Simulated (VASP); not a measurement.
# Nb (Fm-3m) in VASP: notebook

Runs on Nb. Level: PBE+D3(BJ). Tasks: relaxation of cell and atoms, single point.

Everything below comes from runs of VASP 6.6.1. Logs are shortened: lines on timing, memory, paths and dates and some standing lists are left out, and cuts for length are marked.

## 1. The cell of the first run

It takes space group Fm-3m (No. 225, cubic). The conventional cell has a = 4.160 Å, b = 4.160 Å, c = 4.160 Å, α = 90.00°, β = 90.00°, γ = 90.00°. Within 3.9 Å of Nb (site symmetry m-3m) lie 12 Nb at 2.94 Å.

This isn't the form of Nb at room conditions, which is bcc.

## 2. Relaxation of cell and atoms, PBE+D3(BJ)

INCAR

```
SYSTEM = Nb
PREC = Accurate
ENCUT = 500
EDIFF = 1E-7
ISMEAR = 0
SIGMA = 0.1
LREAL = .FALSE.
LASPH = .TRUE.
NELM = 120
ALGO = Normal
ISIF = 3
LWAVE = .FALSE.
LCHARG = .FALSE.
GGA = PE
IVDW = 12
IBRION = 2
NSW = 100
EDIFFG = -0.002
GGA_COMPAT = .FALSE.
NELMIN = 4
```

KPOINTS

```
Automatic mesh
0
G
  18 18 18
  0 0 0
```

POSCAR

```
Nb
1.0
    0.0000000000      2.0800838231      2.0800838231
    2.0800838231      0.0000000000      2.0800838231
    2.0800838231      2.0800838231      0.0000000000
Nb
1
Direct
    0.0000000000      0.0000000000      0.0000000000
```

Potentials or basis: VASP PAW PBE potentials, release 64 (Nb_sv).

Command:

```bash
cat potpaw_PBE.64/Nb_sv/POTCAR > POTCAR
mpirun -np 1 vasp_std > vasp.out
```

OUTCAR:

```text
SYSTEM = Nb
   PREC = Accurate
   ENCUT = 500
   EDIFF = 1E-7
   ISMEAR = 0
   LREAL = .FALSE.
   LASPH = .TRUE.
   NELM = 120
   ISIF = 3
   GGA = PE
   IVDW = 12
   IBRION = 2
   NSW = 100
   EDIFFG = -0.002
   NELMIN = 4
 IVDW          = 12

 ion  position               nearest neighbor table
   1  0.000  0.000  0.000-

  LATTYP: Found a face centered cubic cell.
 ALAT       =     4.1601676462

  Lattice vectors:

 A1 = (   0.0000000000,   2.0800838231,   2.0800838231)
 A2 = (   2.0800838231,   0.0000000000,   2.0800838231)
 A3 = (   2.0800838231,   2.0800838231,   0.0000000000)

Analysis of symmetry for initial positions (statically):
=====================================================================
 Subroutine PRICEL returns:
 Original cell was already a primitive cell.

 Routine SETGRP: Setting up the symmetry group for a
 face centered cubic supercell.

 Subroutine GETGRP returns: Found 48 space group operations
 (whereof 48 operations were pure point group operations)
 out of a pool of 48 trial point group operations.

The static configuration has the point symmetry O_h .

Analysis of symmetry for dynamics (positions and initial velocities):
=====================================================================
 Subroutine PRICEL returns:
 Original cell was already a primitive cell.

 Routine SETGRP: Setting up the symmetry group for a
 face centered cubic supercell.

 Subroutine GETGRP returns: Found 48 space group operations
 (whereof 48 operations were pure point group operations)
 out of a pool of 48 trial point group operations.

The dynamic configuration has the point symmetry O_h .

 Subroutine INISYM returns: Found 48 space group operations
 (whereof 48 operations are pure point group operations),
 and found     1 'primitive' translations

----------------------------------------------------------------------------------------

                                     Primitive cell

  volume of cell :      18.0000

  direct lattice vectors                    reciprocal lattice vectors
     0.000000000  2.080083823  2.080083823    -0.240374928  0.240374928  0.240374928
     2.080083823  0.000000000  2.080083823     0.240374928 -0.240374928  0.240374928
     2.080083823  2.080083823  0.000000000     0.240374928  0.240374928 -0.240374928

  length of vectors
     2.941682754  2.941682754  2.941682754     0.416341589  0.416341589  0.416341589

  position of ions in fractional coordinates (direct lattice)
     0.000000000  0.000000000  0.000000000
[... 68 lines left out ...]
   ISTART =      0    job   : 0-new  1-cont  2-samecut
   ICHARG =      2    charge: 1-file 2-atom 10-const
   ISPIN  =      1    spin polarized calculation?
   LNONCOLLINEAR =      F non collinear calculations
   LSORBIT =      F    spin-orbit coupling
   LASPH  =      T    aspherical Exc in radial PAW
   ENCUT  =  500.0 eV  36.75 Ry    6.06 a.u.   5.36  5.36  5.36*2*pi/ulx,y,z
   NELM   =    120;   NELMIN=  4; NELMDL= -5     # of ELM steps
   EDIFF  = 0.1E-06   stopping-criterion for ELM
   LREAL  =      F    real-space projection
   EDIFFG = -.2E-02   stopping-criterion for IOM
   NSW    =    100    number of steps for IOM
   IBRION =      2    ionic relax: 0-MD 1-quasi-New 2-CG
   NFREE  =      1    steps in history (QN), initial steepest desc. (CG)
   ISIF   =      3    stress and relaxation
   ISYM   =      2    0-nonsym 1-usesym 2-fastsym
   POTIM  = 0.5000    time-step for ionic-motion
   TEBEG  =    0.0;   TEEND  =   0.0 temperature during run
   PSTRESS=    0.0 pullay stress
   NELECT =      13.0000    total number of electrons
   NUPDOWN=      -1.0000    fix difference up-down
   EMIN   =  10.00;   EMAX   =-10.00  energy-range for DOS
   EFERMI =   0.00;   METHOD = LEGACY
   ISMEAR =     0;   SIGMA  =   0.10  broadening in eV -4-tet -1-fermi 0-gaus
   EFERMI_NEDOS =   21; number of points for ismear=-14 and -15
   IALGO  =     38    algorithm
   IMIX   =      4    mixing-type and parameters
     AMIX     =   0.40;   BMIX     =  1.00
     AMIX_MAG =   1.60;   BMIX_MAG =  1.00
  volume/ion in A,a.u.               =      18.00       121.47
  Fermi-wavevector in a.u.,A,eV,Ry     =   1.468808  2.775645 29.353179  2.157398
  Thomas-Fermi vector in A             =   2.584261
   LORBIT       =      0    0 simple, 1 ext, 2 COOP (PROOUT), +10 PAW based schemes
   GGA     = PE    functional components
   LHFCALC =     F    Hartree Fock is set to
   AEXX    =    0.0000 exact exchange contribution
   IVDW    =    12    specifies the selected vdW correction
   LEPSILON=     F    determine dielectric tensor
   LRPA    =     F    only Hartree local field effects (RPA)
 conjugate gradient relaxation of ions
 non-spin polarized calculation
 Gauss-broadening in eV      SIGMA  =   0.10
  energy-cutoff  :      500.00
  volume of cell :       18.00
 maximum number of plane-waves:       471
 NGX is ok and might be reduce to    24

--------------------------------------- Ionic step        1  -------------------------------------------

 number of electron      13.0000000 magnetization

 Free energy of the ion-electron system (eV)
  ---------------------------------------------------
  ext. energy  EPLUGINS =         0.00000000
  ---------------------------------------------------
  free energy    TOTEN  =        -9.88190612 eV

  energy without entropy =       -9.87537095  energy(sigma->0) =       -9.87863853

------------------------ aborting loop because EDIFF is reached ----------------------------------------

 Edisp (eV)   -0.73710

 E8    (eV) :    -0.3582
[... 69 lines left out ...]
--------------------------------------- Ionic step        3  -------------------------------------------

 number of electron      13.0000000 magnetization

 Free energy of the ion-electron system (eV)
  ---------------------------------------------------
  ext. energy  EPLUGINS =         0.00000000
  ---------------------------------------------------
  free energy    TOTEN  =        -9.88238632 eV

  energy without entropy =       -9.87585086  energy(sigma->0) =       -9.87911859

 E-fermi :  11.5562     XC(G=0): -12.5030

 val. band max:       11.5501689174   @ k =   0.4444   0.3333   0.1111
 cond. band min:      11.5576539394   @ k =  -0.4444   0.2222   0.0000
 fundamental gap:      0.0074850219
 Fermi energy:        11.5561911882

 k-point     1 :       0.0000    0.0000    0.0000
  band No.  band energies     occupation
      1     -43.2031      2.00000
      2     -18.5093      2.00000
      3     -18.5093      2.00000
      4     -18.5093      2.00000
      5       5.2252      2.00000
      6      11.6229      0.34571
      7      11.6229      0.34571
      8      11.6229      0.34571
      9      14.3692      0.00000
     10      14.3692      0.00000
[... 287 lines left out ...]
 k-point    24 :      -0.2222    0.0556    0.0000
  band No.  band energies     occupation
      1     -43.0921      2.00000
      2     -19.1752      2.00000
      3     -18.6380      2.00000
      4     -18.5776      2.00000
      5       7.0862      2.00000
      6      10.7059      2.00000
      7      11.9884      0.00000
      8      12.1120      0.00000
      9      13.9324      0.00000
     10      14.8367      0.00000

 [... further k-points ...]

------------------------ aborting loop because EDIFF is reached ----------------------------------------

 Edisp (eV)   -0.73662

 E8    (eV) :    -0.3580
[... 24 lines left out ...]
  FREE ENERGIE OF THE ION-ELECTRON SYSTEM (eV)
  ---------------------------------------------------
  free  energy   TOTEN  =       -10.6190093044 eV

  energy  without entropy=      -10.6124738371  energy(sigma->0) =      -10.61574157

 reached required accuracy - stopping structural energy minimisation
```

OSZICAR:

```text
N       E                     dE             d eps       ncg     rms          rms(c)
DAV:   1     0.114389888301E+03    0.11439E+03   -0.74128E+03  3916   0.126E+03
DAV:   2    -0.509868108599E+01   -0.11949E+03   -0.11679E+03  4208   0.440E+02
DAV:   3    -0.100260806011E+02   -0.49274E+01   -0.46769E+01  5838   0.755E+01
[... 23 lines left out ...]
DAV:   3    -0.988236736325E+01    0.30876E-04   -0.23875E-04  5974   0.172E-01    0.223E-02
DAV:   4    -0.988237621503E+01   -0.88518E-05   -0.72671E-06  4922   0.283E-02    0.125E-02
DAV:   5    -0.988238581375E+01   -0.95987E-05   -0.20115E-05  6492   0.306E-02    0.559E-03
DAV:   6    -0.988238612318E+01   -0.30943E-06   -0.40173E-07  3850   0.830E-03    0.190E-03
DAV:   7    -0.988238636045E+01   -0.23727E-06   -0.90113E-08  2426   0.425E-03    0.223E-04
DAV:   8    -0.988238632416E+01    0.36290E-07   -0.17085E-08  2034   0.232E-03
   3 F= -.10619009E+02 E0= -.10615742E+02  d E =-.423584E-05
```

It took 61 s on 1 thread of Intel Xeon 8481C, shared host; peak memory 0.18 GiB.

What came out:

```yaml
Free_energy: -10.6190 eV
Relaxed_volume: 18.01 Å³/atom
Relaxed_cell: a = 2.942 Å, b = 2.942 Å, c = 2.942 Å, α = 60.00°, β = 60.00°, γ = 60.00°
Space_group_after_relaxing_to_0.1_Å: Fm-3m (No. 225)
Energy_gained_by_relaxing: 0.0 meV/atom
Ionic_steps: 3
Pressure_after_relaxing: 0.0 GPa
Band_gap_on_the_k_mesh: zero (an odd number of electrons rules out a gap without spin polarisation)
Dispersion_energy_per_atom: -0.737 eV
```

Final structure:
```yaml
crystal:
  lattice:
    - [0.00000, 2.08051, 2.08051]
    - [2.08051, 0.00000, 2.08051]
    - [2.08051, 2.08051, 0.00000]
  atoms:
    - { symbol: Nb, position: [0.00000, 0.00000, 0.00000] }
```

## 3. Single point, PBE+D3(BJ)

This run uses another cell than the first one, of 18.05 Å³/atom.

INCAR

```
SYSTEM = Nb
ALGO     = Normal         ! electronic algorithm
EDIFF    = 1E-6           ! SCF threshold, eV
ENCUT    = 500            ! plane-wave cutoff, eV
GGA      = PE             ! functional
GGA_COMPAT= .FALSE.      
ISIF     = 2              ! what is computed and relaxed
ISMEAR   = 0              ! smearing method
IVDW     = 12             ! dispersion correction
LASPH    = .TRUE.         ! aspherical terms in the spheres
LCHARG   = .TRUE.         ! write CHGCAR
LELF     = .TRUE.         ! ELF
LREAL    = .FALSE.        ! projectors in reciprocal space
LVHAR    = .TRUE.       
LWAVE    = .FALSE.        ! write WAVECAR
NBANDS   = 12             ! bands
NELM     = 120            ! most SCF steps
PREC     = Accurate       ! precision mode
SIGMA    = 0.1            ! smearing width, eV
```

KPOINTS

```
k-points
0
G
  18 18 18
  0 0 0
```

POSCAR

```
Nb
1.0
    0.0000000000      2.0820883961      2.0820883961
    2.0820883961      0.0000000000      2.0820883961
    2.0820883961      2.0820883961      0.0000000000
Nb
1
Direct
    0.0000000000      0.0000000000      0.0000000000
```

Potentials or basis: VASP PAW PBE potentials, release 64 (Nb_sv).

Command:

```bash
cat potpaw_PBE.64/Nb_sv/POTCAR > POTCAR
mpirun -np 1 vasp_std > vasp.out
```

Wall time 27 s (1 thread of Intel Xeon (Emerald Rapids), shared host); peak memory 0.18 GiB.

It converged, with:

| Property | Result |
| --- | --- |
| Free energy | -10.6190 eV |
| Pressure | -0.4 GPa |
| Band gap on the k mesh | zero (an odd number of electrons rules out a gap without spin polarisation) |
| Dispersion energy per atom | -0.735 eV |

Levels at points of the mesh, in eV from the Fermi level:
| k point | band 4 | band 5 | band 6 | band 7 | band 8 | band 9 |
| --- | --- | --- | --- | --- | --- | --- |
| (0.00, 0.00, 0.00) | -30.07 | -6.33 | 0.07 | 0.07 | 0.07 | 2.81 |
| (0.50, 0.00, 0.00) | -30.25 | -3.99 | -0.13 | -0.13 | 1.51 | 4.88 |
| (0.50, 0.50, 0.00) | -30.55 | -4.28 | -3.52 | 3.81 | 4.86 | 5.47 |
